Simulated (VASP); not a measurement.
# PdI (rocksalt type) (Fm-3m) in VASP: single point with PBEsol

Aim: the single point of PdI (rocksalt type) with PBEsol.

Program: VASP 6.6.1. These are calculated values, not measurements. Logs are shortened: lines on timing, memory, paths and dates and some standing lists are left out, and cuts for length are marked.

## Step 1: The cell of the first run

The structure is cubic, space group Fm-3m (No. 225). The conventional cell has a = 4.662 Å, b = 4.662 Å, c = 4.662 Å, α = 90.00°, β = 90.00°, γ = 90.00°. Within 3.1 Å of Pd (site symmetry m-3m) lie 6 I at 2.33 Å. Within 3.1 Å of I (site symmetry m-3m) lie 6 Pd at 2.33 Å.

## Step 2: Single point, PBEsol (12.66 Å³/atom)

Input file INCAR:

```
  ALGO = Normal
  EDIFF = 1E-6
  ENCUT = 500
  GGA = PS
  GGA_COMPAT = False
  ISIF = 2
  ISMEAR = -1
  LASPH = True
  LCHARG = True
  LELF = True
  LREAL = False
  LVHAR = True
  LWAVE = False
  NBANDS = 16
  NELM = 120
  PREC = Accurate
  SIGMA = 0.05
```

Input file KPOINTS:

```
k-points
0
Gamma
  15 15 15
```

Input file POSCAR:

```
PdI
1.0
    0.0000000000      2.3308948992      2.3308948992
    2.3308948992      0.0000000000      2.3308948992
    2.3308948992      2.3308948992      0.0000000000
Pd I
1 1
Direct
    0.0000000000      0.0000000000      0.0000000000
    0.5000000000      0.5000000000      0.5000000000
```

Potentials or basis: VASP PAW PBE potentials, release 64 (Pd, I).

Launch:

```console
$ cat potpaw_PBE.64/Pd/POTCAR potpaw_PBE.64/I/POTCAR > POTCAR
$ mpirun -np 1 vasp_std > vasp.out
```

OUTCAR:

```text
EDIFF = 1E-6
   ENCUT = 500
   GGA = PS
   ISIF = 2
   ISMEAR = -1
   LASPH = True
   LREAL = False
   NELM = 120
   PREC = Accurate

 ion  position               nearest neighbor table
   1  0.000  0.000  0.000-   2 2.33   2 2.33   2 2.33   2 2.33   2 2.33   2 2.33
   2  0.500  0.500  0.500-   1 2.33   1 2.33   1 2.33   1 2.33   1 2.33   1 2.33

  LATTYP: Found a face centered cubic cell.
 ALAT       =     4.6617897984

  Lattice vectors:

 A1 = (   0.0000000000,   2.3308948992,   2.3308948992)
 A2 = (   2.3308948992,   0.0000000000,   2.3308948992)
 A3 = (   2.3308948992,   2.3308948992,   0.0000000000)

Analysis of symmetry for initial positions (statically):
=====================================================================
 Subroutine PRICEL returns:
 Original cell was already a primitive cell.

 Routine SETGRP: Setting up the symmetry group for a
 face centered cubic supercell.

 Subroutine GETGRP returns: Found 48 space group operations
 (whereof 48 operations were pure point group operations)
 out of a pool of 48 trial point group operations.

The static configuration has the point symmetry O_h .

Analysis of symmetry for dynamics (positions and initial velocities):
=====================================================================
 Subroutine PRICEL returns:
 Original cell was already a primitive cell.

 Routine SETGRP: Setting up the symmetry group for a
 face centered cubic supercell.

 Subroutine GETGRP returns: Found 48 space group operations
 (whereof 48 operations were pure point group operations)
 out of a pool of 48 trial point group operations.

The dynamic configuration has the point symmetry O_h .

 Subroutine INISYM returns: Found 48 space group operations
 (whereof 48 operations are pure point group operations),
 and found     1 'primitive' translations

----------------------------------------------------------------------------------------

                                     Primitive cell

  volume of cell :      25.3278

  direct lattice vectors                    reciprocal lattice vectors
     0.000000000  2.330894899  2.330894899    -0.214509886  0.214509886  0.214509886
     2.330894899  0.000000000  2.330894899     0.214509886 -0.214509886  0.214509886
     2.330894899  2.330894899  0.000000000     0.214509886  0.214509886 -0.214509886

  length of vectors
     3.296383179  3.296383179  3.296383179     0.371542022  0.371542022  0.371542022

  position of ions in fractional coordinates (direct lattice)
     0.000000000  0.000000000  0.000000000
     0.500000000  0.500000000  0.500000000

  ion indices of the primitive-cell ions
   primitive index   ion index
                 1           1
                 2           2

----------------------------------------------------------------------------------------

 KPOINTS: k-points

Automatic generation of k-mesh.
 Grid dimensions read from file:
 generate k-points for:   15   15   15

 Generating k-lattice:

  Cartesian coordinates                     Fractional coordinates (reciprocal lattice)
    -0.014300659  0.014300659  0.014300659     0.066666667  0.000000000  0.000000000
     0.014300659 -0.014300659  0.014300659     0.000000000  0.066666667  0.000000000
     0.014300659  0.014300659 -0.014300659     0.000000000  0.000000000  0.066666667

  Length of vectors
     0.024769468  0.024769468  0.024769468

  Shift w.r.t. Gamma in fractional coordinates (k-lattice)
     0.000000000  0.000000000  0.000000000

 Subroutine IBZKPT returns following result:
 ===========================================

 Found    120 irreducible k-points:

 Following reciprocal coordinates:
            Coordinates               Weight
  0.000000  0.000000  0.000000      1.000000
  0.066667  0.000000  0.000000      8.000000
  0.133333  0.000000  0.000000      8.000000
  0.200000  0.000000  0.000000      8.000000
  0.266667  0.000000  0.000000      8.000000
  0.333333  0.000000  0.000000      8.000000
[... 16 lines left out ...]
  0.133333  0.133333  0.000000      6.000000
  0.200000  0.133333  0.000000     24.000000
 [... further k-points ...]
   k-points           NKPTS =    120   k-points in BZ     NKDIM =    120   number of bands    NBANDS=     16
   number of dos      NEDOS =    301   number of ions     NIONS =      2
   total plane-waves  NPLWV =  13824
   dimension x,y,z NGX =    24 NGY =   24 NGZ =   24
   dimension x,y,z NGXF=    48 NGYF=   48 NGZF=   48
   ions per type =               1   1
   NGX,Y,Z   is equivalent  to a cutoff of  12.10, 12.10, 12.10 a.u.
   NGXF,Y,Z  is equivalent  to a cutoff of  24.21, 24.21, 24.21 a.u.
 SYSTEM =  unknown system
   PREC   = accura    normal or accurate (medium, high low for compatibility)
   ISTART =      0    job   : 0-new  1-cont  2-samecut
   ICHARG =      2    charge: 1-file 2-atom 10-const
   ISPIN  =      1    spin polarized calculation?
   LNONCOLLINEAR =      F non collinear calculations
   LSORBIT =      F    spin-orbit coupling
   LASPH  =      T    aspherical Exc in radial PAW
   ENCUT  =  500.0 eV  36.75 Ry    6.06 a.u.   6.01  6.01  6.01*2*pi/ulx,y,z
   NELM   =    120;   NELMIN=  2; NELMDL= -5     # of ELM steps
   EDIFF  = 0.1E-05   stopping-criterion for ELM
   LREAL  =      F    real-space projection
   EDIFFG = 0.1E-04   stopping-criterion for IOM
   NSW    =      0    number of steps for IOM
   IBRION =     -1    ionic relax: 0-MD 1-quasi-New 2-CG
   NFREE  =      0    steps in history (QN), initial steepest desc. (CG)
   ISIF   =      2    stress and relaxation
   ISYM   =      2    0-nonsym 1-usesym 2-fastsym
   POTIM  = 0.5000    time-step for ionic-motion
   TEBEG  =    0.0;   TEEND  =   0.0 temperature during run
   PSTRESS=    0.0 pullay stress
   NELECT =      17.0000    total number of electrons
   NUPDOWN=      -1.0000    fix difference up-down
   EMIN   =  10.00;   EMAX   =-10.00  energy-range for DOS
   EFERMI =   0.00;   METHOD = LEGACY
   ISMEAR =    -1;   SIGMA  =   0.05  broadening in eV -4-tet -1-fermi 0-gaus
   EFERMI_NEDOS =   21; number of points for ismear=-14 and -15
   IALGO  =     38    algorithm
   IMIX   =      4    mixing-type and parameters
     AMIX     =   0.40;   BMIX     =  1.00
     AMIX_MAG =   1.60;   BMIX_MAG =  1.00
  volume/ion in A,a.u.               =      12.66        85.46
  Fermi-wavevector in a.u.,A,eV,Ry     =   1.433370  2.708677 27.953861  2.054551
  Thomas-Fermi vector in A             =   2.552896
   LORBIT       =      0    0 simple, 1 ext, 2 COOP (PROOUT), +10 PAW based schemes
   GGA     = PS    functional components
   LHFCALC =     F    Hartree Fock is set to
   AEXX    =    0.0000 exact exchange contribution
   IVDW    =     0    specifies the selected vdW correction
   LEPSILON=     F    determine dielectric tensor
   LRPA    =     F    only Hartree local field effects (RPA)
 non-spin polarized calculation
  energy-cutoff  :      500.00
  volume of cell :       25.33
 maximum number of plane-waves:       656
   NGX = 13   NGY = 13   NGZ = 13

 number of electron      16.9999999 magnetization

 Free energy of the ion-electron system (eV)
  ---------------------------------------------------
  ext. energy  EPLUGINS =         0.00000000
  ---------------------------------------------------
  free energy    TOTEN  =        -0.53395710 eV

  energy without entropy =       -0.52975948  energy(sigma->0) =       -0.53185829

 E-fermi :  20.0988     XC(G=0): -14.1672

 val. band max:       20.0387880709   @ k =  -0.4667   0.2000   0.0667
 cond. band min:      20.1009153730   @ k =   0.4667   0.1333   0.0667
 fundamental gap:      0.0621273021
 Fermi energy:        20.0988331054

 k-point     1 :       0.0000    0.0000    0.0000
  band No.  band energies     occupation
      1      -0.8089      2.00000
      2      12.7434      2.00000
      3      12.7434      2.00000
      4      12.7434      2.00000
      5      13.1088      2.00000
      6      13.1088      2.00000
[... 8 lines left out ...]
     15      31.9668      0.00000
     16      31.9668      0.00000

 k-point     2 :       0.0667    0.0000    0.0000
  band No.  band energies     occupation
      1      -0.7136      2.00000
      2      12.5613      2.00000
      3      12.6887      2.00000
      4      12.6887      2.00000
      5      12.9487      2.00000
      6      12.9487      2.00000
[... 8 lines left out ...]
     15      31.8163      0.00000
     16      31.8163      0.00000

 k-point     3 :       0.1333    0.0000    0.0000
  band No.  band energies     occupation
      1      -0.4310      2.00000
      2      12.0055      2.00000
      3      12.1676      2.00000
      4      12.1676      2.00000
      5      13.0206      2.00000
      6      13.0206      2.00000
[... 8 lines left out ...]
     15      31.6781      0.00000
     16      31.6781      0.00000

 k-point     4 :       0.2000    0.0000    0.0000
  band No.  band energies     occupation
      1       0.0282      2.00000
      2      11.0969      2.00000
      3      11.5052      2.00000
      4      11.5052      2.00000
      5      13.2496      2.00000
      6      13.2496      2.00000
[... 8 lines left out ...]
     15      31.7442      0.00000
     16      31.7442      0.00000
[... 324 lines left out ...]
 k-point    22 :      -0.0667    0.0667    0.0000
  band No.  band energies     occupation
      1      -0.5567      2.00000
      2      12.3230      2.00000
      3      12.3468      2.00000
      4      12.3730      2.00000
      5      12.8301      2.00000
      6      13.1127      2.00000
[... 8 lines left out ...]
     15      30.5678      0.00000
     16      32.2893      0.00000

 k-point    23 :       0.1333    0.1333    0.0000
  band No.  band energies     occupation
      1      -0.3184      2.00000
      2      11.3046      2.00000
      3      12.4139      2.00000
      4      12.5531      2.00000
      5      12.5531      2.00000
      6      13.2260      2.00000
[... 8 lines left out ...]
     15      30.9944      0.00000
     16      34.1027      0.00000

 k-point    24 :       0.2000    0.1333    0.0000
  band No.  band energies     occupation
      1       0.0018      2.00000
      2      10.6411      2.00000
      3      11.9663      2.00000
      4      12.2809      2.00000
      5      12.7139      2.00000
      6      13.3644      2.00000
[... 8 lines left out ...]
     15      31.2829      0.00000
     16      34.1096      0.00000

 [... further k-points ...]

------------------------ aborting loop because EDIFF is reached ----------------------------------------

  FORCE on cell =-STRESS in cart. coord.  units (eV):
  Direction    XX          YY          ZZ          XY          YZ          ZX
  --------------------------------------------------------------------------------------
  -------------------------------------------------------------------------------------
  Total       34.0184025     34.0184025     34.0184025      0.0000000     -0.0000000      0.0000000
  in kB     2151.9215142   2151.9215142   2151.9215142      0.0000000     -0.0000000      0.0000000
  external PRESSURE =    2151.9215142 kB  Pullay stress =       0.0000000 kB

 VOLUME and BASIS-vectors are now :
 -----------------------------------------------------------------------------
  energy-cutoff  :      500.00
  volume of cell :       25.33
      direct lattice vectors                 reciprocal lattice vectors
     0.000000000  2.330894899  2.330894899    -0.214509886  0.214509886  0.214509886
     2.330894899  0.000000000  2.330894899     0.214509886 -0.214509886  0.214509886
     2.330894899  2.330894899  0.000000000     0.214509886  0.214509886 -0.214509886

 POSITION                                       TOTAL-FORCE (eV/Angst)
 -----------------------------------------------------------------------------------
      0.00000      0.00000      0.00000        -0.000000     -0.000000      0.000000
      2.33089      2.33089      2.33089         0.000000      0.000000     -0.000000
 -----------------------------------------------------------------------------------
    total drift:                                0.000000     -0.000000     -0.000000

  FREE ENERGIE OF THE ION-ELECTRON SYSTEM (eV)
  ---------------------------------------------------
  free  energy   TOTEN  =        -0.5339571017 eV

  energy  without entropy=       -0.5297594786  energy(sigma->0) =       -0.53185829
```

Wall time 39 s (1 thread of Intel Xeon (Emerald Rapids), shared host); peak memory 0.18 GiB.

What came out:

```
Free energy            : -0.5340 eV
Pressure               : 215.2 GPa
Band gap on the k mesh : zero (an odd number of electrons rules out a gap without spin polarisation)
```

Levels at points of the mesh, in eV from the Fermi level:
```tsv
k point	band 5	band 6	band 7	band 8	band 9	band 10	band 11	band 12	band 13	band 14
(0.00, 0.00, 0.00)	-6.99	-6.99	-2.85	-2.85	-2.85	4.52	6.99	10.13	10.13	10.13
```

Caveat: the cell stands under pressure; the PAW data sets were made with another functional, which shifts forces and pressure a little; spin-orbit coupling is left out, which moves the levels of the heavy elements; an odd number of electrons without spin polarisation forces a metal; a magnetic or distorted state may lie lower.

The gap in the log of VASP goes by the Fermi energy; the results here count the filled bands.